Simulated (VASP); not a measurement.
Here is a VASP 6.6.1 calculation.

Contents of INCAR:

```
SYSTEM = I
PREC     = Accurate       ! precision mode
ENCUT    = 600            ! plane-wave cutoff, eV
EDIFF    = 1E-6           ! SCF threshold, eV
ISMEAR   = -1             ! smearing method
SIGMA    = 0.05           ! smearing width, eV
LREAL    = .FALSE.        ! projectors in reciprocal space
LASPH    = .TRUE.         ! aspherical terms in the spheres
NELM     = 60             ! most SCF steps
ALGO     = Normal         ! electronic algorithm
ISIF     = 3              ! what is computed and relaxed
LWAVE    = .FALSE.        ! write WAVECAR
LCHARG   = .FALSE.        ! write CHGCAR
GGA      = RE             ! functional
IBRION   = 2              ! ionic algorithm
NSW      = 60             ! ionic steps
EDIFFG   = -0.01          ! ionic threshold
```

KPOINTS

```
Automatic mesh
0
G
  7 7 3
  0 0 0
```

POSCAR

```
I
1.0
    3.6350350000     -2.3950200000      0.0000000000
    3.6350350000      2.3950200000      0.0000000000
    0.0000000000      0.0000000000      9.7934400000
I
4
Direct
    0.6493000000      0.3507000000      0.3844000000
    0.1493000000      0.8507000000      0.1156000000
    0.3507000000      0.6493000000      0.6156000000
    0.8507000000      0.1493000000      0.8844000000
```

Potentials or basis: VASP PAW PBE potentials, release 64 (I).

The run is started by

```bash
$ cat potpaw_PBE.64/I/POTCAR > POTCAR
$ mpirun -np 1 vasp_std > vasp.out
```

Question: Predict the band gap on the k mesh.

Answer: 1.20 eV.

Question: Predict the relaxed cell.

Answer: a = 6.417 Å, b = 6.417 Å, c = 9.895 Å, α = 90.00°, β = 90.00°, γ = 45.09°.

Question: Estimate the relaxed volume.

Answer: 72.14 Å³/atom.

Question: Estimate the space group after relaxing (to 0.1 Å).

Answer: Cmce (No. 64).

The path:
```tsv
step	energy change (eV)	largest force (eV/Å)	pressure (GPa)	volume (Å³)
1	0.0000	0.8255	2.77	170.52
2	-0.0927	0.4709	-0.68	189.31
3	-0.1326	0.1436	0.33	181.95
4	-0.1929	0.1192	0.26	187.13
5	-0.3153	0.0519	0.20	202.64
6	-0.4130	0.0917	0.35	233.45
7	-0.4196	0.1413	0.42	244.58
8	-0.3532	0.5657	-0.96	275.19
9	-0.4304	0.1136	-0.04	252.39
10	-0.4415	0.0902	-0.09	259.19
11	-0.4554	0.0483	-0.18	277.82
12	-0.4239	0.5328	0.73	273.68
13	-0.4584	0.0796	0.01	276.90
14	-0.4625	0.0485	0.02	276.47
15	-0.4628	0.0592	0.10	274.96
16	-0.4649	0.0157	0.05	275.77
17	-0.4649	0.0169	0.05	275.70
18	-0.4631	0.1101	-0.16	279.14
19	-0.4652	0.0295	0.00	276.54
20	-0.4657	0.0079	0.00	277.90
21	-0.4659	0.0133	0.00	279.23
22	-0.4662	0.0108	0.00	280.24
23	-0.4666	0.0049	0.00	283.23
24	-0.4663	0.0147	0.00	289.13
25	-0.4667	0.0055	0.00	284.98
26	-0.4662	0.0500	0.10	285.69
27	-0.4667	0.0085	0.02	285.14
28	-0.4668	0.0041	0.02	286.08
29	-0.4669	0.0076	0.00	288.54
```

Caveat: the volume moved by over 15 % at a fixed basis, so the end points are rough; this functional lacks dispersion, which holds the molecules together, so the pressure and a relaxed volume are unreliable; the PAW data sets were made with another functional, which shifts forces and pressure a little; spin-orbit coupling is left out, which moves the levels of the heavy elements. A k mesh can miss the band edges.

The revPBE cell relaxation behind this (4 atoms in its input) took 16 min of wall time on one MPI rank of Intel Xeon 6975P-C (Granite Rapids). The host was shared with other jobs.
